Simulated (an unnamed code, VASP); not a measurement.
# Mg3CdS4: VASP beside the unnamed code

File INCAR:

```
SYSTEM = Mg3CdS4
PREC = Accurate
ENCUT = 600
EDIFF = 1E-7
ISMEAR = 0
SIGMA = 0.1
LREAL = .FALSE.
LASPH = .TRUE.
NELM = 120
ALGO = Normal
ISIF = 3
LWAVE = .FALSE.
LCHARG = .FALSE.
GGA = PE
IBRION = 2
NSW = 80
EDIFFG = -0.025
GGA_COMPAT = .FALSE.
NELMIN = 4
```

Contents of KPOINTS:

```
regular mesh
0
G
  4 4 1
  0 0 0
```

POSCAR

```
Mg3CdS4
1.0
    4.0436787384      0.0020513508     -0.0731088206
    0.0020513508      4.0132173435      0.0112754139
   -0.2055033467      0.0316943328     11.6286035320
Mg Cd S
3 1 4
Direct
    0.0065989129     -0.0022156433      0.7444145246
    0.0031821951     -0.0059007655      0.2499178054
    0.4938101457      0.5063745560      0.5065770507
    0.4797372905      0.5039310504     -0.0051383119
    0.5205855208     -0.0025991249      0.1349385683
    0.0038637338      0.4951077823      0.3923521637
    0.4856109627      0.0088944950      0.6203502913
    1.0066112384      0.4964076500      0.8565879078
```

Input for the unnamed code:

```yaml
crystal:
  lattice:
    - [4.0436787384, 0.0020513508, -0.0731088206]
    - [0.0020513508, 4.0132173435, 0.0112754139]
    - [-0.2055033467, 0.0316943328, 11.628603532]
  atoms:
    - { symbol: Mg, position: [0.0065989129, -0.0022156433, 0.7444145246] }
    - { symbol: Mg, position: [0.0031821951, -0.0059007655, 0.2499178054] }
    - { symbol: Mg, position: [0.4938101457, 0.506374556, 0.5065770507] }
    - { symbol: Cd, position: [0.4797372905, 0.5039310504, -0.0051383119] }
    - { symbol: S, position: [0.5205855208, -0.0025991249, 0.1349385683] }
    - { symbol: S, position: [0.0038637338, 0.4951077823, 0.3923521637] }
    - { symbol: S, position: [0.4856109627, 0.008894495, 0.6203502913] }
    - { symbol: S, position: [1.0066112384, 0.49640765, 0.8565879078] }
basis:
  ecutwfc: 420
kpoints:
  mp_grid: { grid: [4, 4, 1] }
hamiltonian:
  xc: pbe
scf:
  occupations: { method: gaussian, width: 0.1 }
  lower_state_search: "off"
output:
  forces: true
  stress: true
  eigenvalues: true
relax:
  adjacent_minimum: "off"
  f_tol: 0.025
  max_steps: 60
  cell: { stress_tol: 0.25 }
```

Change from the starting cell: cell x1, atoms moved at random (sigma 0.05 Å) and cell strained at random (1.5 %), then relaxed without symmetry.

Alike in both runs: task relaxation of cell and atoms; functional PBE; k mesh 4 × 4 × 1; occupations gaussian, width 0.1 eV; no spin polarisation.

|  | VASP | unnamed code |
| --- | --- | --- |
| version | VASP 6.6.1 | unnamed code |
| potentials or method | VASP PAW PBE potentials, release 64 (Mg, Cd, S) | scalar-relativistic, plane waves, PAW |
| plane-wave cutoff (eV) | 600 | 420 |
| valence electrons in the cell | 42 | 74 |

VASP gave:

```
gap on the k mesh at the Fermi level, each at its own relaxed structure (eV)  : 2.53
relaxed volume (Å³/atom)                                                      : 23.80
relaxed length of the cell vector where the two differ most in proportion (Å) : 11.390
```

Estimate the unnamed code's values.

gap on the k mesh at the Fermi level, each at its own relaxed structure (eV): 2.53; relaxed volume (Å³/atom): 23.81; relaxed length of the cell vector where the two differ most in proportion (Å): 11.428.

VASP's potentials hold 42 valence electrons a cell and the unnamed code's 74, so a difference there can come from the potentials and not from the codes.

The k mesh is coarse, so the values compare programs but aren't converged.

Run times:

|  | VASP | unnamed code |
| --- | --- | --- |
| wall time | not given | 18 s |
| run on | 1 core | 1 thread |
| processor | Intel Xeon 8259CL | Intel Xeon 6975P-C (Granite Rapids) |
| launch command | `mpirun -np 1 vasp_std > vasp.out` | `dft run input.yaml --threads 1 --pin off --max-ram 2560MiB --backend cpu --events-out ev --progress --plain --runs-dir out` |

Each time is that of a single run on a shared host, so it is rough. The unnamed code's time covers its whole relaxation, of 5 steps. The unnamed code was a development build.
